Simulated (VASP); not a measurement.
# Re2F (P4_2/mnm) in VASP: single point with PBE

Aim: the single point of Re2F with PBE.

All numbers are computed with VASP 6.6.1; they aren't measurements. Logs are shortened: lines on timing, memory, paths and dates and some standing lists are left out, and cuts for length are marked.

## (1) The cell of the first run

It takes space group P4_2/mnm (No. 136, tetragonal). Conventional cell: a = 4.585 Å, b = 4.585 Å, c = 4.344 Å, α = 90.00°, β = 90.00°, γ = 90.00°. Re (site symmetry m2m) has 3 F at 2.11 to 2.45 Å and 1 Re at 2.26 Å within 2.8 Å. F (site symmetry mmm) has 6 Re at 2.11 to 2.45 Å within 2.8 Å.

## (2) Single point, PBE

INCAR reads:

```
SYSTEM = Re2F
ALGO     = Fast           ! electronic algorithm
EDIFF    = 1E-6           ! SCF threshold, eV
ENCUT    = 520            ! plane-wave cutoff, eV
GGA      = PE             ! functional
ISIF     = 2              ! what is computed and relaxed
ISMEAR   = 0              ! smearing method
LASPH    = .TRUE.         ! aspherical terms in the spheres
LCHARG   = .FALSE.        ! write CHGCAR
LREAL    = .FALSE.        ! projectors in reciprocal space
LWAVE    = .FALSE.        ! write WAVECAR
NBANDS   = 30             ! bands
NELM     = 60             ! most SCF steps
PREC     = Accurate       ! precision mode
SIGMA    = 0.1            ! smearing width, eV
```

KPOINTS reads:

```
k-points
0
G
  8 8 12
  0 0 0
```

POSCAR reads:

```
Re2F
1.0
    4.5853143174      0.0000000000      0.0000000000
    0.0000000000      4.5853143174      0.0000000000
    0.0000000000      0.0000000000      4.3438597733
Re F
4 2
Direct
    0.3260915715      0.3260915715      0.0000000000
    0.1739084285      0.8260915715      0.5000000000
    0.6739084285      0.6739084285      0.0000000000
    0.8260915715      0.1739084285      0.5000000000
    0.0000000000      0.0000000000      0.0000000000
    0.5000000000      0.5000000000      0.5000000000
```

Potentials or basis: VASP PAW PBE potentials, release 64 (Re, F).

On the command line:

```
$ cat potpaw_PBE.64/Re/POTCAR potpaw_PBE.64/F/POTCAR > POTCAR
$ mpirun -np 1 vasp_std > vasp.out
```

OUTCAR:

```text
SYSTEM = Re2F
   EDIFF = 1E-6
   ENCUT = 520
   GGA = PE
   ISIF = 2
   ISMEAR = 0
   LASPH = .TRUE.
   LREAL = .FALSE.
   NELM = 60
   PREC = Accurate

 ion  position               nearest neighbor table
   1  0.326  0.326  0.000-   5 2.11   3 2.26   6 2.45   6 2.45   4 3.23   2 3.23   4 3.23   2 3.23
                             2 3.23   2 3.23   4 3.23   4 3.23   3 3.39   3 3.39
   2  0.174  0.826  0.500-   6 2.11   4 2.26   5 2.45   5 2.45   1 3.23   1 3.23   3 3.23   3 3.23
                             1 3.23   1 3.23   3 3.23   3 3.23   4 3.39   4 3.39
   3  0.674  0.674  0.000-   5 2.11   1 2.26   6 2.45   6 2.45   4 3.23   2 3.23   4 3.23   2 3.23
                             4 3.23   4 3.23   2 3.23   2 3.23   1 3.39   1 3.39
   4  0.826  0.174  0.500-   6 2.11   2 2.26   5 2.45   5 2.45   3 3.23   1 3.23   3 3.23   1 3.23
                             3 3.23   3 3.23   1 3.23   1 3.23   2 3.39   2 3.39
   5  0.000  0.000  0.000-   1 2.11   3 2.11   2 2.45   4 2.45   2 2.45   4 2.45
   6  0.500  0.500  0.500-   2 2.11   4 2.11   3 2.45   1 2.45   1 2.45   3 2.45

  LATTYP: Found a simple tetragonal cell.
 ALAT       =     4.5853143174
 C/A-ratio  =     0.9473417682

  Lattice vectors:

 A1 = (   4.5853143174,   0.0000000000,   0.0000000000)
 A2 = (   0.0000000000,   4.5853143174,   0.0000000000)
 A3 = (   0.0000000000,   0.0000000000,   4.3438597733)

Analysis of symmetry for initial positions (statically):
=====================================================================
 Subroutine PRICEL returns:
 Original cell was already a primitive cell.

 Routine SETGRP: Setting up the symmetry group for a
 simple tetragonal supercell.

 Subroutine GETGRP returns: Found 16 space group operations
 (whereof  8 operations were pure point group operations)
 out of a pool of 16 trial point group operations.

The static configuration has the point symmetry D_2h.
 The point group associated with its full space group is D_4h.

Analysis of symmetry for dynamics (positions and initial velocities):
=====================================================================
 Subroutine PRICEL returns:
 Original cell was already a primitive cell.

 Routine SETGRP: Setting up the symmetry group for a
 simple tetragonal supercell.

 Subroutine GETGRP returns: Found 16 space group operations
 (whereof  8 operations were pure point group operations)
 out of a pool of 16 trial point group operations.

The dynamic configuration has the point symmetry D_2h.
 The point group associated with its full space group is D_4h.

 Subroutine INISYM returns: Found 16 space group operations
[... 111 lines left out ...]
   ISIF   =      2    stress and relaxation
   ISYM   =      2    0-nonsym 1-usesym 2-fastsym
   POTIM  = 0.5000    time-step for ionic-motion
   TEBEG  =    0.0;   TEEND  =   0.0 temperature during run
   PSTRESS=    0.0 pullay stress
   NELECT =      42.0000    total number of electrons
   NUPDOWN=      -1.0000    fix difference up-down
   EMIN   =  10.00;   EMAX   =-10.00  energy-range for DOS
   EFERMI =   0.00;   METHOD = LEGACY
   ISMEAR =     0;   SIGMA  =   0.10  broadening in eV -4-tet -1-fermi 0-gaus
   EFERMI_NEDOS =   21; number of points for ismear=-14 and -15
   IALGO  =     68    algorithm
   IMIX   =      4    mixing-type and parameters
     AMIX     =   0.40;   BMIX     =  1.00
     AMIX_MAG =   1.60;   BMIX_MAG =  1.00
  volume/ion in A,a.u.               =      15.22       102.72
  Fermi-wavevector in a.u.,A,eV,Ry     =   1.263630  2.387914 21.725249  1.596761
  Thomas-Fermi vector in A             =   2.396977
   LORBIT       =      0    0 simple, 1 ext, 2 COOP (PROOUT), +10 PAW based schemes
   GGA     = PE    functional components
   LHFCALC =     F    Hartree Fock is set to
   AEXX    =    0.0000 exact exchange contribution
   IVDW    =     0    specifies the selected vdW correction
   LEPSILON=     F    determine dielectric tensor
   LRPA    =     F    only Hartree local field effects (RPA)
 non-spin polarized calculation
 RMM-DIIS sequential band-by-band and
 Gauss-broadening in eV      SIGMA  =   0.10
  energy-cutoff  :      520.00
  volume of cell :       91.33
 maximum number of plane-waves:      2488
 NGX is ok and might be reduce to    36

 number of electron      42.0000024 magnetization

 Free energy of the ion-electron system (eV)
  ---------------------------------------------------
  ext. energy  EPLUGINS =         0.00000000
  ---------------------------------------------------
  free energy    TOTEN  =       -46.04231646 eV

  energy without entropy =      -46.00257205  energy(sigma->0) =      -46.02244425

 E-fermi :   5.6767     XC(G=0): -12.0760

 val. band max:        5.6746335247   @ k =   0.3750   0.2500   0.1667
 cond. band min:       5.6819013814   @ k =   0.5000   0.0000   0.4167
 fundamental gap:      0.0072678567
 Fermi energy:         5.6767269486

 k-point     1 :       0.0000    0.0000    0.0000
  band No.  band energies     occupation
      1     -20.5545      2.00000
      2     -20.4036      2.00000
      3      -3.5775      2.00000
      4      -3.1215      2.00000
      5      -3.1215      2.00000
      6      -2.4835      2.00000
[... 781 lines left out ...]
     29       8.0965      0.00000
     30       8.0965      0.00000

 [... further k-points ...]

------------------------ aborting loop because EDIFF is reached ----------------------------------------

  FORCE on cell =-STRESS in cart. coord.  units (eV):
  Direction    XX          YY          ZZ          XY          YZ          ZX
  --------------------------------------------------------------------------------------
  -------------------------------------------------------------------------------------
  Total       -0.9768678     -0.9768678     -0.0514371     -0.0000000      0.0000000      0.0000000
  in kB      -17.1369044    -17.1369044     -0.9023455     -0.0000000      0.0000000      0.0000000
  external PRESSURE =     -11.7253848 kB  Pullay stress =       0.0000000 kB

 VOLUME and BASIS-vectors are now :
 -----------------------------------------------------------------------------
  energy-cutoff  :      520.00
  volume of cell :       91.33
      direct lattice vectors                 reciprocal lattice vectors
     4.585314317  0.000000000  0.000000000     0.218087558  0.000000000  0.000000000
     0.000000000  4.585314317  0.000000000     0.000000000  0.218087558  0.000000000
     0.000000000  0.000000000  4.343859773     0.000000000  0.000000000  0.230210010

 POSITION                                       TOTAL-FORCE (eV/Angst)
 -----------------------------------------------------------------------------------
      1.49523      1.49523      0.00000         0.459564      0.459564     -0.000000
      0.79742      3.78789      2.17193        -0.459564      0.459564     -0.000000
      3.09008      3.09008      0.00000        -0.459564     -0.459564      0.000000
      3.78789      0.79742      2.17193         0.459564     -0.459564      0.000000
      0.00000      0.00000      0.00000        -0.000000      0.000000      0.000000
      2.29266      2.29266      2.17193        -0.000000      0.000000      0.000000
 -----------------------------------------------------------------------------------
    total drift:                                0.000000      0.000000      0.000000

  FREE ENERGIE OF THE ION-ELECTRON SYSTEM (eV)
  ---------------------------------------------------
  free  energy   TOTEN  =       -46.0423164560 eV

  energy  without entropy=      -46.0025720471  energy(sigma->0) =      -46.02244425
```

OSZICAR:

```text
N       E                     dE             d eps       ncg     rms          rms(c)
DAV:   1     0.333307309665E+03    0.33331E+03   -0.18625E+04 12132   0.165E+03
DAV:   2     0.618450471373E+01   -0.32712E+03   -0.30748E+03 12206   0.705E+02
DAV:   3    -0.436220437642E+02   -0.49807E+02   -0.44663E+02 12000   0.352E+02
[... 19 lines left out ...]
RMM:  23    -0.460423090119E+02   -0.46562E-05   -0.46218E-05  7025   0.509E-02    0.238E-03
RMM:  24    -0.460423120879E+02   -0.30760E-05   -0.30534E-05  6602   0.435E-02    0.620E-03
RMM:  25    -0.460423141912E+02   -0.21033E-05   -0.20122E-05  6229   0.456E-02    0.306E-03
RMM:  26    -0.460423154900E+02   -0.12988E-05   -0.13921E-05  6193   0.475E-02    0.801E-03
RMM:  27    -0.460423164560E+02   -0.96603E-06   -0.96464E-06  5968   0.461E-02
   1 F= -.46042316E+02 E0= -.46022444E+02  d E =-.397444E-01
```

stdout:

```text
POSCAR found type information on POSCAR ReF
 POSCAR found :  2 types and       6 ions
 scaLAPACK will be used
 LDA part: xc-table for (Slater+PW92), standard interpolation
 POSCAR, INCAR and KPOINTS ok, starting setup
 FFT: planning ... GRIDC
 FFT: planning ... GRID_SOFT
 FFT: planning ... GRID
 WAVECAR not read
 entering main loop
```

Run time: 9.1 min. Hardware: 1 thread of Oxide Virtual Turin-like, shared host; peak memory 0.33 GiB.

What came out:

- Free energy: -46.0423 eV
- Pressure: -1.2 GPa
- Largest force: 0.650 eV/Å
- Band gap on the k mesh: zero (bands 21 and 22 overlap by 1.10 eV)

Forces in eV/Å, atoms in the order of the input:
```
Re   0.460  0.460  0.000
Re  -0.460  0.460  0.000
Re  -0.460 -0.460  0.000
Re   0.460 -0.460  0.000
F    0.000  0.000  0.000
F    0.000  0.000  0.000
```

Caveat: spin-orbit coupling is left out, which moves the levels of the heavy elements.
